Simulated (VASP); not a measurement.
Input of a VASP 6.6.1 run:

Contents of INCAR:

```
SYSTEM = MgO
PREC = Accurate
ENCUT = 520
EDIFF = 1E-6
ISMEAR = 0
SIGMA = 0.05
LREAL = .False.
LASPH = .True.
NELM = 120
ALGO = Normal
ISIF = 2
LWAVE = .False.
LCHARG = .False.
LDIPOL = .True.
IDIPOL = 3
DIPOL = 0.5 0.5 0.377
GGA = PE
IVDW = 12
NBANDS = 16
GGA_COMPAT = .False.
NELMDL = -8
```

Contents of KPOINTS:

```
Automatic mesh
0
Gamma
  9 9 1
  0 0 0
```

File POSCAR:

```
MgO
1.0
    3.2945171183      0.0000000000      0.0000000000
   -1.6472585592      2.8531355176      0.0000000000
    0.0000000000      0.0000000000     17.5000000000
Mg O
2 2
Direct
    0.3333333333      0.6666666667      0.2571428571
    0.6666666667      0.8333333333      0.4971428571
    0.6666666667      0.3333333333      0.2571428571
    0.3333333333      1.1666666667      0.4971428571
```

Potentials or basis: VASP PAW PBE potentials, release 64 (Mg, O).

Launch:

```console
$ cat potpaw_PBE.64/Mg/POTCAR potpaw_PBE.64/O/POTCAR > POTCAR
$ mpirun -np 1 vasp_std > vasp.out
```

(1) Estimate the largest force.

(2) What does it give for the band gap on the k mesh?

(3) What does it give for the dispersion energy per atom?

## Answers

(1) 0.070 eV/Å.

(2) 2.95 eV (least direct gap 3.33 eV).

(3) -0.104 eV.

Caveat: the cell differs from its parent crystal (layers slid over each other).

Cost: the PBE+D3(BJ) single point behind this (4 atoms in its input) needed 2.6 min of wall time on one MPI rank of Intel Xeon (Emerald Rapids). The host was shared with other jobs, which can slow a run.
